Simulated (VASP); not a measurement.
GaBSb2, 4 atoms in the cell. It takes space group R3m (No. 160, trigonal). Conventional cell: a = 4.021 Å, b = 4.021 Å, c = 19.983 Å, α = 90.00°, β = 90.00°, γ = 120.00°. Within 3.0 Å of B (site symmetry 3m) lie 4 Sb at 2.28 to 2.42 Å. Within 3.4 Å of Ga (site symmetry 3m) lie 4 Sb at 2.55 to 2.63 Å. Sb (site symmetry 3m) has 3 B at 2.42 Å and 1 Ga at 2.63 Å within 3.2 Å. Sb (site symmetry 3m) has 1 B at 2.28 Å and 3 Ga at 2.55 Å within 3.0 Å. 

| Item | Value |
| --- | --- |
| Program | VASP 6.6.1 |
| Task | single point |
| Functional | PBE |
| Potentials or basis | VASP PAW PBE potentials, release 64 (B, Ga_d, Sb) |
| Cutoff | 500 eV |
| k mesh | 6 × 6 × 6 |
| Occupations | fermi-dirac, width 0.02 eV |
| Spin | no spin polarisation |
| Dipole correction | no |
| Further INCAR settings | ALGO = Normal; EDIFF = 1e-06; NBANDS = 21 |

Potentials or basis: VASP PAW PBE potentials, release 64 (B, Ga_d, Sb).

Launch:

```bash
$ cat potpaw_PBE.64/B/POTCAR potpaw_PBE.64/Ga_d/POTCAR potpaw_PBE.64/Sb/POTCAR > POTCAR
$ mpirun -np 1 vasp_std > vasp.out
```

Hardware: 1 thread of Intel(R) Xeon(R) Platinum 8488C (Sapphire Rapids), with other jobs on the host.

Q: Estimate the wall time of this run.

A: Run time: 3.9 min on 1 thread of Intel(R) Xeon(R) Platinum 8488C (Sapphire Rapids) (shared host), peak memory 0.41 GiB. Counts: scf iterations 14, k points 32.
